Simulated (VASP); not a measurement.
# Sn3TeO2 (P6/mmm) in VASP: further runs, part 2 of 2

VASP 6.6.1. The steps go on from the part before.

### 4 Single point, PBE

This run uses another cell than the first one, of 25.49 Å³/atom.

INCAR reads:

```
SYSTEM = Sn3TeO2
PREC     = Accurate       ! precision mode
ENCUT    = 520            ! plane-wave cutoff, eV
EDIFF    = 1E-6           ! SCF threshold, eV
ISMEAR   = 0              ! smearing method
SIGMA    = 0.1            ! smearing width, eV
LREAL    = .FALSE.        ! projectors in reciprocal space
LASPH    = .TRUE.         ! aspherical terms in the spheres
NELM     = 60             ! most SCF steps
ALGO     = Normal         ! electronic algorithm
ISIF     = 2              ! what is computed and relaxed
LWAVE    = .FALSE.        ! write WAVECAR
LCHARG   = .FALSE.        ! write CHGCAR
GGA      = PE             ! functional
NBANDS   = 39             ! bands
```

KPOINTS reads:

```
Automatic mesh
0
G
  6 6 4
  0 0 0
```

POSCAR reads:

```
Sn3TeO2
1.0
    5.3669234000      0.0000000000      0.0000000000
   -2.6834617000      4.6478920100      0.0000000000
    0.0000000000      0.0000000000      6.1315537800
Sn Te O
3 1 2
Direct
    0.5000000000      0.0000000000      0.0000000000
    0.0000000000      0.5000000000      0.0000000000
    0.5000000000      0.5000000000      0.0000000000
    0.0000000000      0.0000000000      0.5000000000
    0.3333333300      0.6666666700      0.0000000000
    0.6666666700      0.3333333300      0.0000000000
```

Potentials or basis: VASP PAW PBE potentials, release 64 (Sn_d, Te, O).

Launch:

```
$ cat potpaw_PBE.64/Sn_d/POTCAR potpaw_PBE.64/Te/POTCAR potpaw_PBE.64/O/POTCAR > POTCAR
$ mpirun -np 1 vasp_std > vasp.out
```

OUTCAR:

```text
SYSTEM = Sn3TeO2
   PREC = Accurate
   ENCUT = 520
   EDIFF = 1E-6
   ISMEAR = 0
   LREAL = .FALSE.
   LASPH = .TRUE.
   NELM = 60
   ISIF = 2
   GGA = PE

 ion  position               nearest neighbor table
   1  0.500  0.000  0.000-   5 1.55   6 1.55   2 2.68   3 2.68   3 2.68   2 2.68
   2  0.000  0.500  0.000-   5 1.55   6 1.55   3 2.68   3 2.68   1 2.68   1 2.68
   3  0.500  0.500  0.000-   5 1.55   6 1.55   2 2.68   2 2.68   1 2.68   1 2.68
   4  0.000  0.000  0.500-
   5  0.333  0.667  0.000-   2 1.55   1 1.55   3 1.55
   6  0.667  0.333  0.000-   2 1.55   1 1.55   3 1.55

  LATTYP: Found a hexagonal cell.
 ALAT       =     5.3669234000
 C/A-ratio  =     1.1424708950

  Lattice vectors:

 A1 = (   5.3669234000,   0.0000000000,   0.0000000000)
 A2 = (  -2.6834617000,   4.6478920100,   0.0000000000)
 A3 = (   0.0000000000,   0.0000000000,   6.1315537800)

Analysis of symmetry for initial positions (statically):
=====================================================================
 Subroutine PRICEL returns:
 Original cell was already a primitive cell.

 Routine SETGRP: Setting up the symmetry group for a
 hexagonal supercell.

 Subroutine GETGRP returns: Found 24 space group operations
 (whereof 24 operations were pure point group operations)
 out of a pool of 24 trial point group operations.

The static configuration has the point symmetry D_6h.

Analysis of symmetry for dynamics (positions and initial velocities):
=====================================================================
 Subroutine PRICEL returns:
 Original cell was already a primitive cell.

 Routine SETGRP: Setting up the symmetry group for a
 hexagonal supercell.

 Subroutine GETGRP returns: Found 24 space group operations
 (whereof 24 operations were pure point group operations)
 out of a pool of 24 trial point group operations.

The dynamic configuration has the point symmetry D_6h.

 Subroutine INISYM returns: Found 24 space group operations
 (whereof 24 operations are pure point group operations),
 and found     1 'primitive' translations

----------------------------------------------------------------------------------------

                                     Primitive cell

  volume of cell :     152.9509

  direct lattice vectors                    reciprocal lattice vectors
     5.366923400  0.000000000  0.000000000     0.186326490  0.107575649  0.000000000
    -2.683461700  4.647892010  0.000000000     0.000000000  0.215151298  0.000000000
     0.000000000  0.000000000  6.131553780     0.000000000  0.000000000  0.163090798

  length of vectors
     5.366923400  5.366923405  6.131553780     0.215151298  0.215151298  0.163090798

  position of ions in fractional coordinates (direct lattice)
     0.500000000  0.000000000  0.000000000
     0.000000000  0.500000000  0.000000000
     0.500000000  0.500000000  0.000000000
     0.000000000  0.000000000  0.500000000
     0.333333330  0.666666670  0.000000000
     0.666666670  0.333333330  0.000000000

  ion indices of the primitive-cell ions
   primitive index   ion index
                 1           1
[... 28 lines left out ...]
 ===========================================

 Found     21 irreducible k-points:

 Following reciprocal coordinates:
            Coordinates               Weight
  0.000000  0.000000  0.000000      1.000000
  0.166667  0.000000  0.000000      6.000000
  0.333333 -0.000000  0.000000      6.000000
  0.500000  0.000000  0.000000      3.000000
  0.166667  0.166667  0.000000      6.000000
  0.333333  0.166667  0.000000     12.000000
[... 13 lines left out ...]
  0.333333  0.166667  0.500000     12.000000
  0.333333  0.333333  0.500000      2.000000
   k-points           NKPTS =     21   k-points in BZ     NKDIM =     21   number of bands    NBANDS=     39
   number of dos      NEDOS =    301   number of ions     NIONS =      6
   total plane-waves  NPLWV =  76800
   dimension x,y,z NGX =    40 NGY =   40 NGZ =   48
   dimension x,y,z NGXF=    80 NGYF=   80 NGZF=   96
   ions per type =               3   1   2
   NGX,Y,Z   is equivalent  to a cutoff of  12.39, 12.39, 13.01 a.u.
   NGXF,Y,Z  is equivalent  to a cutoff of  24.78, 24.78, 26.03 a.u.
 SYSTEM =  Sn3TeO2
   PREC   = accura    normal or accurate (medium, high low for compatibility)
   ISTART =      0    job   : 0-new  1-cont  2-samecut
   ICHARG =      2    charge: 1-file 2-atom 10-const
   ISPIN  =      1    spin polarized calculation?
   LNONCOLLINEAR =      F non collinear calculations
   LSORBIT =      F    spin-orbit coupling
   LASPH  =      T    aspherical Exc in radial PAW
   ENCUT  =  520.0 eV  38.22 Ry    6.18 a.u.   9.98  9.98 11.40*2*pi/ulx,y,z
   NELM   =     60;   NELMIN=  2; NELMDL= -5     # of ELM steps
   EDIFF  = 0.1E-05   stopping-criterion for ELM
   LREAL  =      F    real-space projection
   EDIFFG = 0.1E-04   stopping-criterion for IOM
   NSW    =      0    number of steps for IOM
   IBRION =     -1    ionic relax: 0-MD 1-quasi-New 2-CG
   NFREE  =      0    steps in history (QN), initial steepest desc. (CG)
   ISIF   =      2    stress and relaxation
   ISYM   =      2    0-nonsym 1-usesym 2-fastsym
   POTIM  = 0.5000    time-step for ionic-motion
   TEBEG  =    0.0;   TEEND  =   0.0 temperature during run
   PSTRESS=    0.0 pullay stress
   NELECT =      60.0000    total number of electrons
   NUPDOWN=      -1.0000    fix difference up-down
   EMIN   =  10.00;   EMAX   =-10.00  energy-range for DOS
   EFERMI =   0.00;   METHOD = LEGACY
   ISMEAR =     0;   SIGMA  =   0.10  broadening in eV -4-tet -1-fermi 0-gaus
   EFERMI_NEDOS =   21; number of points for ismear=-14 and -15
   IALGO  =     38    algorithm
   IMIX   =      4    mixing-type and parameters
     AMIX     =   0.40;   BMIX     =  1.00
     AMIX_MAG =   1.60;   BMIX_MAG =  1.00
  volume/ion in A,a.u.               =      25.49       172.03
  Fermi-wavevector in a.u.,A,eV,Ry     =   1.198417  2.264680 19.540729  1.436203
  Thomas-Fermi vector in A             =   2.334306
   LORBIT       =      0    0 simple, 1 ext, 2 COOP (PROOUT), +10 PAW based schemes
   GGA     = PE    functional components
   LHFCALC =     F    Hartree Fock is set to
   AEXX    =    0.0000 exact exchange contribution
   IVDW    =     0    specifies the selected vdW correction
   LEPSILON=     F    determine dielectric tensor
   LRPA    =     F    only Hartree local field effects (RPA)
 non-spin polarized calculation
 Gauss-broadening in eV      SIGMA  =   0.10
  energy-cutoff  :      520.00
  volume of cell :      152.95
 maximum number of plane-waves:      4158
 NGX is ok and might be reduce to    40

 number of electron      60.0000001 magnetization

 Free energy of the ion-electron system (eV)
  ---------------------------------------------------
  ext. energy  EPLUGINS =         0.00000000
  ---------------------------------------------------
  free energy    TOTEN  =        13.14449776 eV

  energy without entropy =       13.17130232  energy(sigma->0) =       13.15790004

 E-fermi :   5.9783     XC(G=0):  -8.9104

 val. band max:        5.9733209148   @ k =   0.5000   0.0000   0.5000
 cond. band min:       5.9844530743   @ k =   0.1667   0.0000   0.5000
 fundamental gap:      0.0111321595
 Fermi energy:         5.9782649684

 k-point     1 :       0.0000    0.0000    0.0000
  band No.  band energies     occupation
      1     -27.4178      2.00000
      2     -22.0770      2.00000
      3     -21.2654      2.00000
      4     -21.2654      2.00000
      5     -19.4295      2.00000
      6     -18.5357      2.00000
[... 871 lines left out ...]
     38      11.4950      0.00000
     39      11.9166      0.00000

------------------------ aborting loop because EDIFF is reached ----------------------------------------

  FORCE on cell =-STRESS in cart. coord.  units (eV):
  Direction    XX          YY          ZZ          XY          YZ          ZX
  --------------------------------------------------------------------------------------
  -------------------------------------------------------------------------------------
  Total      139.0944526    139.0944529     -7.6116140      0.0000000      0.0000000      0.0000000
  in kB     1457.0297670   1457.0297704    -79.7324980      0.0000000      0.0000000      0.0000000
  external PRESSURE =     944.7756798 kB  Pullay stress =       0.0000000 kB

 VOLUME and BASIS-vectors are now :
 -----------------------------------------------------------------------------
  energy-cutoff  :      520.00
  volume of cell :      152.95
      direct lattice vectors                 reciprocal lattice vectors
     5.366923400  0.000000000  0.000000000     0.186326490  0.107575649  0.000000000
    -2.683461700  4.647892010  0.000000000     0.000000000  0.215151298  0.000000000
     0.000000000  0.000000000  6.131553780     0.000000000  0.000000000  0.163090798

 POSITION                                       TOTAL-FORCE (eV/Angst)
 -----------------------------------------------------------------------------------
      2.68346      0.00000      0.00000         0.000000      0.000000      0.000000
     -1.34173      2.32395      0.00000         0.000000      0.000000      0.000000
      1.34173      2.32395      0.00000         0.000000      0.000000      0.000000
      0.00000      0.00000      3.06578         0.000000      0.000000      0.000000
     -0.00000      3.09859      0.00000         0.000000      0.000000      0.000000
      2.68346      1.54930      0.00000        -0.000000     -0.000000     -0.000000
 -----------------------------------------------------------------------------------
    total drift:                               -0.000000      0.000000     -0.000000

  FREE ENERGIE OF THE ION-ELECTRON SYSTEM (eV)
  ---------------------------------------------------
  free  energy   TOTEN  =        13.1444977576 eV

  energy  without entropy=       13.1713023237  energy(sigma->0) =       13.15790004
```

Wall time 87 s (1 thread of Intel Xeon Platinum 8488C (Sapphire Rapids), shared host); peak memory 0.32 GiB.

What came out:

- Free energy: 13.1445 eV
- Pressure: 94.5 GPa
- Band gap on the k mesh: zero (bands 30 and 31 overlap by 0.43 eV)

Stress tensor (GPa, compression positive):
```
145.70   0.00   0.00
  0.00 145.70   0.00
  0.00   0.00  -7.97
```

Caveat: the stress differs along the axes, from -8 to 146 GPa; semilocal functionals underestimate gaps, and a narrow one can read as zero; spin-orbit coupling is left out, which moves the levels of the heavy elements.

### 5 Single point, PBE

This run uses another cell than the first one, of 24.74 Å³/atom.

INCAR reads:

```
SYSTEM = Sn3TeO2
  ALGO = Normal
  EDIFF = 1E-7
  ENCUT = 520
  GGA = PE
  ISIF = 2
  ISMEAR = 0
  LASPH = .TRUE.
  LCHARG = .FALSE.
  LREAL = .FALSE.
  LWAVE = .FALSE.
  NBANDS = 39
  NELM = 80
  PREC = Accurate
  SIGMA = 0.1
```

KPOINTS reads:

```
k-points
0
G
  6 6 12
  0 0 0
```

POSCAR reads:

```
Sn3TeO2
1.0
    7.4665762828      0.0000000000      0.0000000000
   -3.7332881414      6.4662447402      0.0000000000
    0.0000000000      0.0000000000      3.0749792870
Sn Te O
3 1 2
Direct
    0.5000000000      0.0000000000      0.0000000000
    0.0000000000      0.5000000000      0.0000000000
    0.5000000000      0.5000000000      0.0000000000
    0.0000000000      0.0000000000      0.5000000000
    0.3333333333      0.6666666667      0.0000000000
    0.6666666667      0.3333333333      0.0000000000
```

Launch:

```
$ cat potpaw_PBE.64/Sn_d/POTCAR potpaw_PBE.64/Te/POTCAR potpaw_PBE.64/O/POTCAR > POTCAR
$ mpirun -np 1 vasp_std > vasp.out
```

Wall time 3.1 min (1 thread of Intel Xeon Platinum 8488C (Sapphire Rapids), shared host); peak memory 0.41 GiB.

It converged, with:

```yaml
Free_energy: -27.1208 eV
Pressure: 0.1 GPa
Band_gap_on_the_k_mesh: zero (bands 30 and 31 overlap by 2.03 eV)
```

Stress tensor (GPa, compression positive):
```
 0.18  0.00  0.00
 0.00  0.18  0.00
 0.00  0.00 -0.08
```

Levels at points of the mesh, in eV from the Fermi level:
| k point | band 26 | band 27 | band 28 | band 29 | band 30 | band 31 | band 32 | band 33 | band 34 | band 35 |
| --- | --- | --- | --- | --- | --- | --- | --- | --- | --- | --- |
| (0.00, 0.00, 0.00) | -2.32 | -2.01 | -1.25 | -1.25 | 1.43 | 1.43 | 1.50 | 1.67 | 3.54 | 4.93 |
| (0.50, 0.00, 0.00) | -2.22 | -2.11 | -2.01 | -1.54 | -0.66 | 0.10 | 1.64 | 3.28 | 3.56 | 4.80 |
| (0.00, 0.00, 0.50) | -3.16 | -2.04 | -2.04 | -0.92 | -0.92 | -0.37 | 0.50 | 0.50 | 0.91 | 0.91 |
| (0.50, 0.00, 0.50) | -2.30 | -2.21 | -1.48 | -1.28 | -1.08 | -0.41 | 0.36 | 0.37 | 1.48 | 1.92 |

Caveat: spin-orbit coupling is left out, which moves the levels of the heavy elements.

### 6 Relaxation of cell and atoms, PBE

This run uses another cell than the first one, of 25.08 Å³/atom.

INCAR reads:

```
SYSTEM = Sn3TeO2
  PREC = Accurate
  ENCUT = 600
  EDIFF = 1E-7
  ISMEAR = 0
  SIGMA = 0.1
  LREAL = .FALSE.
  LASPH = .TRUE.
  NELM = 100
  ALGO = Normal
  ISIF = 3
  LWAVE = .FALSE.
  LCHARG = .FALSE.
  GGA = PE
  IBRION = 2
  NSW = 90
  EDIFFG = -0.04
```

KPOINTS reads:

```
regular mesh
0
G
  3 3 6
  0 0 0
```

Edit POSCAR of step 5 so:

```diff
@@ -2,5 +2,5 @@
 1.0
-    7.4665762828      0.0000000000      0.0000000000
-   -3.7332881414      6.4662447402      0.0000000000
-    0.0000000000      0.0000000000      3.0749792870
+    7.4421478205      0.0000000000      0.0000000000
+   -3.7210739102      6.4450890712      0.0000000000
+    0.0000000000      0.0000000000      3.1372968462
 Sn Te O
```

Potentials or basis: VASP PAW PBE potentials, release 64 (Sn_d, Te, O).

Launch:

```
$ cat potpaw_PBE.64/Sn_d/POTCAR potpaw_PBE.64/Te/POTCAR potpaw_PBE.64/O/POTCAR > POTCAR
$ mpirun -np 1 vasp_std > vasp.out
```

Run time: 4.8 min. Hardware: 1 thread of Intel Xeon Platinum 8488C (Sapphire Rapids), shared host; peak memory 0.36 GiB.

The run converged. Its results:

- Free energy: -27.0622 eV
- Relaxed volume: 24.56 Å³/atom
- Relaxed cell: a = 7.504 Å, b = 7.504 Å, c = 3.022 Å, α = 90.00°, β = 90.00°, γ = 120.00°
- Space group after relaxing (to 0.1 Å): P6/mmm (No. 191)
- Energy gained by relaxing: 12.9 meV/atom
- Ionic steps: 6
- Pressure after relaxing: 0.1 GPa
- Band gap on the k mesh: zero (bands 30 and 31 overlap by 1.70 eV)

Stress tensor (GPa, compression positive):
```
 0.15  0.00  0.00
 0.00  0.15  0.00
 0.00  0.00 -0.10
```

The path:
```tsv
step	energy change (eV)	largest force (eV/Å)	pressure (GPa)	volume (Å³)
1	0.0000	0.0000	0.06	150.48
2	-0.0609	0.0000	-0.91	150.65
3	-0.0656	0.0000	-1.12	150.68
4	-0.0753	0.0000	0.18	146.73
5	-0.0766	0.0000	-0.17	147.72
6	-0.0773	0.0000	0.07	147.33
```

Final structure:
```
Sn Te O
1.0
     7.50351    0.00000    0.00000
    -3.75176    6.49823    0.00000
     0.00000    0.00000    3.02164
Sn Te O
3 1 2
Direct
  0.50000 0.00000 0.00000
  0.00000 0.50000 0.00000
  0.50000 0.50000 0.00000
  0.00000 0.00000 0.50000
  0.33333 0.66667 0.00000
  0.66667 0.33333 0.00000
```

Levels at points of the mesh, in eV from the Fermi level:
```csv
k point,band 27,band 28,band 29,band 30,band 31,band 32,band 33,band 34
"(0.00, 0.00, 0.00)",-1.82,-1.29,-1.29,1.17,1.17,1.28,1.55,3.65
"(0.00, 0.00, 0.50)",-2.21,-2.21,-1.01,-1.01,-0.46,0.52,0.52,0.89
```

Caveat: spin-orbit coupling is left out, which moves the levels of the heavy elements.

### 7 Summary

| task | cell | k mesh | cutoff (eV) | gap on the mesh (eV) | pressure (GPa) |
| --- | --- | --- | --- | --- | --- |
| single point | a = 7.505, b = 7.505, c = 3.022 Å, angles 90.0, 90.0, 120.0°, 6 atoms | 3 × 3 × 6 | 520 | none | 0.1 |
| single point | a = 7.442, b = 7.442, c = 3.137 Å, angles 90.0, 90.0, 120.0°, 6 atoms | 6 × 6 × 4 | 520 | none | 0.1 |
| single point | a = 5.367, b = 5.367, c = 6.132 Å, angles 90.0, 90.0, 120.0°, 6 atoms | 6 × 6 × 4 | 520 | none | 94.5 |
| single point | a = 7.467, b = 7.467, c = 3.075 Å, angles 90.0, 90.0, 120.0°, 6 atoms | 6 × 6 × 12 | 520 | none | 0.1 |
| relaxation of cell and atoms | relaxed from a = 7.442, b = 7.442, c = 3.137 Å, angles 90.0, 90.0, 120.0°, 6 atoms | 3 × 3 × 6 | 600 | none | 0.1 |

Alike in all rows: level PBE; potentials or basis VASP PAW PBE potentials, release 64 (Sn_d, Te, O); no spin polarisation; smearing gaussian 0.1 eV.

Caveats: some runs use coarse meshes; spin-orbit coupling is left out, which moves the levels of the heavy elements; the stress differs along the axes, from -8 to 146 GPa (at least some runs); semilocal functionals underestimate gaps, and a narrow one can read as zero (at least some runs).

Total energies depend on the potentials used, so only differences within one code and one set of settings carry meaning.

The gap in the log of VASP goes by the Fermi energy; the results here count the filled bands.